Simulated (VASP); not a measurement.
# MgS (I4/mmm) in VASP: single point with PBEsol

Aim: the single point of MgS with PBEsol.

Everything below comes from runs of VASP 6.6.1. Logs are shortened: lines on timing, memory, paths and dates and some standing lists are left out, and cuts for length are marked.

**1. The cell of the first run**

Symmetry: I4/mmm, No. 139, tetragonal system. The conventional cell has a = 3.628 Å, b = 3.628 Å, c = 5.211 Å, α = 90.00°, β = 90.00°, γ = 90.00°. Mg (site symmetry 4/mmm) has 6 S at 2.57 to 2.61 Å within 3.4 Å. S (site symmetry 4/mmm) has 6 Mg at 2.57 to 2.61 Å within 3.4 Å.

**2. Single point, PBEsol (strained cell)**

Input file INCAR:

```
  ALGO = Normal
  EDIFF = 1E-6
  ENCUT = 600
  GGA = PS
  GGA_COMPAT = F
  ISIF = 2
  ISMEAR = 0
  LASPH = T
  LCHARG = T
  LELF = T
  LREAL = F
  LVHAR = T
  LWAVE = F
  NBANDS = 11
  NELM = 120
  PREC = Accurate
  SIGMA = 0.02
```

Input file KPOINTS:

```
k-points
0
Gamma
  6 6 6
```

Input file POSCAR:

```
MgS
1.0
    0.0000000000      2.5652979395      2.6054782762
    2.5652979395      0.0000000000      2.6054782762
    2.5652979395      2.5652979395      0.0000000000
Mg S
1 1
Direct
    0.0000000000      0.0000000000      0.0000000000
    0.5000000000      0.5000000000      0.5000000000
```

Potentials or basis: VASP PAW PBE potentials, release 64 (Mg, S).

Run with:

```sh
cat potpaw_PBE.64/Mg/POTCAR potpaw_PBE.64/S/POTCAR > POTCAR
mpirun -np 1 vasp_std > vasp.out
```

OUTCAR:

```text
EDIFF = 1E-6
   ENCUT = 600
   GGA = PS
   ISIF = 2
   ISMEAR = 0
   LASPH = T
   LREAL = F
   NELM = 120
   PREC = Accurate

 ion  position               nearest neighbor table
   1  0.000  0.000  0.000-   2 2.57   2 2.57   2 2.57   2 2.57   2 2.61   2 2.61
   2  0.500  0.500  0.500-   1 2.57   1 2.57   1 2.57   1 2.57   1 2.61   1 2.61

  LATTYP: Found a body centered tetragonal cell.
 ALAT       =     3.6278791376
 C/A-ratio  =     1.4363644308

  Lattice vectors:

 A1 = (  -2.5652979395,   0.0000000000,   2.6054782762)
 A2 = (   2.5652979395,   0.0000000000,   2.6054782762)
 A3 = (   0.0000000000,   2.5652979395,  -2.6054782762)

Analysis of symmetry for initial positions (statically):
=====================================================================
 Subroutine PRICEL returns:
 Original cell was already a primitive cell.

 Routine SETGRP: Setting up the symmetry group for a
 body centered tetragonal supercell.

 Subroutine GETGRP returns: Found 16 space group operations
 (whereof 16 operations were pure point group operations)
 out of a pool of 16 trial point group operations.

The static configuration has the point symmetry D_4h.

Analysis of symmetry for dynamics (positions and initial velocities):
=====================================================================
 Subroutine PRICEL returns:
 Original cell was already a primitive cell.

 Routine SETGRP: Setting up the symmetry group for a
 body centered tetragonal supercell.

 Subroutine GETGRP returns: Found 16 space group operations
 (whereof 16 operations were pure point group operations)
 out of a pool of 16 trial point group operations.

The dynamic configuration has the point symmetry D_4h.

 Subroutine INISYM returns: Found 16 space group operations
 (whereof 16 operations are pure point group operations),
 and found     1 'primitive' translations

----------------------------------------------------------------------------------------

                                     Primitive cell

  volume of cell :      34.2920

  direct lattice vectors                    reciprocal lattice vectors
     0.000000000  2.565297940  2.605478276    -0.194909134  0.194909134  0.191903346
     2.565297940  0.000000000  2.605478276     0.194909134 -0.194909134  0.191903346
     2.565297940  2.565297940  0.000000000     0.194909134  0.194909134 -0.191903346

  length of vectors
     3.656401314  3.656401314  3.627879138     0.335866097  0.335866097  0.335866097

  position of ions in fractional coordinates (direct lattice)
     0.000000000  0.000000000  0.000000000
     0.500000000  0.500000000  0.500000000

  ion indices of the primitive-cell ions
   primitive index   ion index
                 1           1
                 2           2

----------------------------------------------------------------------------------------

 KPOINTS: k-points

Automatic generation of k-mesh.
 Grid dimensions read from file:
 generate k-points for:    6    6    6

 Generating k-lattice:

  Cartesian coordinates                     Fractional coordinates (reciprocal lattice)
    -0.032484856  0.032484856  0.031983891     0.166666667  0.000000000  0.000000000
     0.032484856 -0.032484856  0.031983891     0.000000000  0.166666667  0.000000000
     0.032484856  0.032484856 -0.031983891     0.000000000  0.000000000  0.166666667

  Length of vectors
     0.055977683  0.055977683  0.055977683

  Shift w.r.t. Gamma in fractional coordinates (k-lattice)
     0.000000000  0.000000000  0.000000000

 Subroutine IBZKPT returns following result:
 ===========================================

 Found     30 irreducible k-points:

 Following reciprocal coordinates:
            Coordinates               Weight
  0.000000  0.000000  0.000000      1.000000
  0.166667  0.000000  0.000000      8.000000
  0.333333 -0.000000  0.000000      8.000000
  0.500000  0.000000  0.000000      4.000000
  0.166667  0.166667  0.000000      2.000000
  0.333333  0.166667  0.000000      8.000000
[... 16 lines left out ...]
  0.333333  0.000000  0.333333      4.000000
  0.500000  0.000000  0.333333     16.000000
 [... further k-points ...]
   k-points           NKPTS =     30   k-points in BZ     NKDIM =     30   number of bands    NBANDS=     11
   number of dos      NEDOS =    301   number of ions     NIONS =      2
   total plane-waves  NPLWV =  27000
   dimension x,y,z NGX =    30 NGY =   30 NGZ =   30
   dimension x,y,z NGXF=    60 NGYF=   60 NGZF=   60
   ions per type =               1   1
   NGX,Y,Z   is equivalent  to a cutoff of  13.64, 13.64, 13.75 a.u.
   NGXF,Y,Z  is equivalent  to a cutoff of  27.28, 27.28, 27.49 a.u.
 SYSTEM =  unknown system
   PREC   = accura    normal or accurate (medium, high low for compatibility)
   ISTART =      0    job   : 0-new  1-cont  2-samecut
   ICHARG =      2    charge: 1-file 2-atom 10-const
   ISPIN  =      1    spin polarized calculation?
   LNONCOLLINEAR =      F non collinear calculations
   LSORBIT =      F    spin-orbit coupling
   LASPH  =      T    aspherical Exc in radial PAW
   ENCUT  =  600.0 eV  44.10 Ry    6.64 a.u.   7.30  7.30  7.25*2*pi/ulx,y,z
   NELM   =    120;   NELMIN=  2; NELMDL= -5     # of ELM steps
   EDIFF  = 0.1E-05   stopping-criterion for ELM
   LREAL  =      F    real-space projection
   EDIFFG = 0.1E-04   stopping-criterion for IOM
   NSW    =      0    number of steps for IOM
   IBRION =     -1    ionic relax: 0-MD 1-quasi-New 2-CG
   NFREE  =      0    steps in history (QN), initial steepest desc. (CG)
   ISIF   =      2    stress and relaxation
   ISYM   =      2    0-nonsym 1-usesym 2-fastsym
   POTIM  = 0.5000    time-step for ionic-motion
   TEBEG  =    0.0;   TEEND  =   0.0 temperature during run
   PSTRESS=    0.0 pullay stress
   NELECT =       8.0000    total number of electrons
   NUPDOWN=      -1.0000    fix difference up-down
   EMIN   =  10.00;   EMAX   =-10.00  energy-range for DOS
   EFERMI =   0.00;   METHOD = LEGACY
   ISMEAR =     0;   SIGMA  =   0.02  broadening in eV -4-tet -1-fermi 0-gaus
   EFERMI_NEDOS =   21; number of points for ismear=-14 and -15
   IALGO  =     38    algorithm
   IMIX   =      4    mixing-type and parameters
     AMIX     =   0.40;   BMIX     =  1.00
     AMIX_MAG =   1.60;   BMIX_MAG =  1.00
  volume/ion in A,a.u.               =      17.15       115.71
  Fermi-wavevector in a.u.,A,eV,Ry     =   1.007799  1.904463 13.818869  1.015658
  Thomas-Fermi vector in A             =   2.140626
   LORBIT       =      0    0 simple, 1 ext, 2 COOP (PROOUT), +10 PAW based schemes
   GGA     = PS    functional components
   LHFCALC =     F    Hartree Fock is set to
   AEXX    =    0.0000 exact exchange contribution
   IVDW    =     0    specifies the selected vdW correction
   LEPSILON=     F    determine dielectric tensor
   LRPA    =     F    only Hartree local field effects (RPA)
 non-spin polarized calculation
 Gauss-broadening in eV      SIGMA  =   0.02
  energy-cutoff  :      600.00
  volume of cell :       34.29
 maximum number of plane-waves:      1163
 NGX is ok and might be reduce to    30

 number of electron       8.0000000 magnetization

 Free energy of the ion-electron system (eV)
  ---------------------------------------------------
  ext. energy  EPLUGINS =         0.00000000
  ---------------------------------------------------
  free energy    TOTEN  =        -9.06908826 eV

  energy without entropy =       -9.06908826  energy(sigma->0) =       -9.06908826

 E-fermi :   4.0687     XC(G=0):  -9.9465

 val. band max:        3.9628537470   @ k =   0.0000   0.0000   0.0000
 cond. band min:       6.6494566155   @ k =   0.5000   0.0000   0.5000
 fundamental gap:      2.6866028685
 Fermi energy:         4.0687460285

 k-point     1 :       0.0000    0.0000    0.0000
  band No.  band energies     occupation
      1      -8.9202      2.00000
      2       3.8973      2.00000
      3       3.8973      2.00000
      4       3.9629      2.00000
      5       7.7227      0.00000
      6      11.6457      0.00000
      7      11.8096      0.00000
      8      11.8096      0.00000
      9      14.1455      0.00000
     10      14.3679      0.00000
     11      16.2781      0.00000

 k-point     2 :       0.1667    0.0000    0.0000
  band No.  band energies     occupation
      1      -8.6417      2.00000
      2       2.2277      2.00000
      3       3.7294      2.00000
      4       3.7458      2.00000
      5       8.7853      0.00000
      6      11.5094      0.00000
      7      11.9719      0.00000
      8      12.1306      0.00000
      9      13.4937      0.00000
     10      13.6025      0.00000
     11      16.4220      0.00000

 k-point     3 :       0.3333   -0.0000    0.0000
  band No.  band energies     occupation
      1      -7.9636      2.00000
      2      -0.0784      2.00000
      3       3.4102      2.00000
      4       3.4397      2.00000
      5       8.6141      0.00000
      6      11.1195      0.00000
      7      11.2999      0.00000
      8      13.4413      0.00000
      9      15.4158      0.00000
     10      15.4158      0.00000
     11      15.5093      0.00000

 k-point     4 :       0.5000    0.0000    0.0000
  band No.  band energies     occupation
      1      -7.5238      2.00000
      2      -1.1210      2.00000
      3       3.2637      2.00000
      4       3.3125      2.00000
      5       8.3531      0.00000
      6      10.6948      0.00000
      7      10.8606      0.00000
      8      14.2736      0.00000
      9      16.0432      0.00000
     10      18.3441      0.00000
     11      18.4875      0.00000

 k-point     5 :       0.1667    0.1667    0.0000
  band No.  band energies     occupation
      1      -8.5607      2.00000
      2       2.3676      2.00000
      3       3.3591      2.00000
      4       3.3591      2.00000
      5       9.3492      0.00000
      6      10.2230      0.00000
      7      11.6971      0.00000
      8      13.0006      0.00000
      9      13.0006      0.00000
     10      14.8210      0.00000
     11      18.2847      0.00000
[... 211 lines left out ...]
 k-point    21 :      -0.1667    0.3333    0.1667
  band No.  band energies     occupation
      1      -7.4886      2.00000
      2       0.0322      2.00000
      3       1.6224      2.00000
      4       2.6017      2.00000
      5       9.2416      0.00000
      6      10.4063      0.00000
      7      11.2799      0.00000
      8      13.8559      0.00000
      9      15.4332      0.00000
     10      18.9496      0.00000
     11      19.4599      0.00000

 k-point    22 :      -0.3333    0.5000    0.1667
  band No.  band energies     occupation
      1      -7.1118      2.00000
      2      -0.0322      2.00000
      3       1.2253      2.00000
      4       1.5972      2.00000
      5       8.4465      0.00000
      6      10.0584      0.00000
      7      13.1320      0.00000
      8      13.7073      0.00000
      9      17.9445      0.00000
     10      19.0439      0.00000
     11      19.5098      0.00000

 k-point    23 :       0.3333    0.0000    0.3333
  band No.  band energies     occupation
      1      -7.6590      2.00000
      2       0.3663      2.00000
      3       2.4166      2.00000
      4       2.5431      2.00000
      5       7.7980      0.00000
      6       8.6385      0.00000
      7      13.7992      0.00000
      8      15.2404      0.00000
      9      15.4949      0.00000
     10      15.9285      0.00000
     11      20.9767      0.00000

 k-point    24 :       0.5000    0.0000    0.3333
  band No.  band energies     occupation
      1      -7.2278      2.00000
      2      -0.1829      2.00000
      3       1.4698      2.00000
      4       2.3659      2.00000
      5       7.5514      0.00000
      6       9.3865      0.00000
      7      13.9914      0.00000
      8      14.2683      0.00000
      9      16.9086      0.00000
     10      18.7152      0.00000
     11      20.0383      0.00000

 [... further k-points ...]

------------------------ aborting loop because EDIFF is reached ----------------------------------------

  FORCE on cell =-STRESS in cart. coord.  units (eV):
  Direction    XX          YY          ZZ          XY          YZ          ZX
  --------------------------------------------------------------------------------------
  -------------------------------------------------------------------------------------
  Total        0.3531247      0.3531247     -0.0379176      0.0000000      0.0000000     -0.0000000
  in kB       16.4985440     16.4985440     -1.7715679      0.0000000      0.0000000     -0.0000000
  external PRESSURE =      10.4085067 kB  Pullay stress =       0.0000000 kB

 VOLUME and BASIS-vectors are now :
 -----------------------------------------------------------------------------
  energy-cutoff  :      600.00
  volume of cell :       34.29
      direct lattice vectors                 reciprocal lattice vectors
     0.000000000  2.565297940  2.605478276    -0.194909134  0.194909134  0.191903346
     2.565297940  0.000000000  2.605478276     0.194909134 -0.194909134  0.191903346
     2.565297940  2.565297940  0.000000000     0.194909134  0.194909134 -0.191903346

 POSITION                                       TOTAL-FORCE (eV/Angst)
 -----------------------------------------------------------------------------------
      0.00000      0.00000      0.00000         0.000000     -0.000000      0.000000
      2.56530      2.56530      2.60548        -0.000000      0.000000     -0.000000
 -----------------------------------------------------------------------------------
    total drift:                               -0.000000     -0.000000      0.000000

  FREE ENERGIE OF THE ION-ELECTRON SYSTEM (eV)
  ---------------------------------------------------
  free  energy   TOTEN  =        -9.0690882573 eV

  energy  without entropy=       -9.0690882573  energy(sigma->0) =       -9.06908826
```

Run time: 20 s. Hardware: 1 thread of Intel Xeon 8481C, shared host; peak memory 0.17 GiB.

What came out:

- Free energy: -9.0691 eV
- Pressure: 1.0 GPa
- Band gap on the k mesh: 2.69 eV (least direct gap 3.76 eV)

Stress tensor (GPa, compression positive):
```
 1.65  0.00  0.00
 0.00  1.65  0.00
 0.00  0.00 -0.18
```

Levels at points of the mesh, in eV from the valence-band top:
```
           k point  band 1  band 2  band 3  band 4  band 5  band 6  band 7  band 8  band 9
(0.00, 0.00, 0.00)  -12.88   -0.07   -0.07    0.00    3.76    7.68    7.85    7.85   10.18
(0.50, 0.00, 0.00)  -11.49   -5.08   -0.70   -0.65    4.39    6.73    6.90   10.31   12.08
(0.50, 0.50, 0.00)  -11.13   -4.46   -1.76   -1.76    2.77    4.15   11.99   12.83   13.56
(0.50, 0.00, 0.50)  -11.07   -4.44   -1.91   -1.77    2.69    4.10   12.14   12.86   13.24
```

Caveat: the cell differs from its parent crystal (strained cell); the PAW data sets were made with another functional, which shifts forces and pressure a little. A k mesh can miss the band edges.
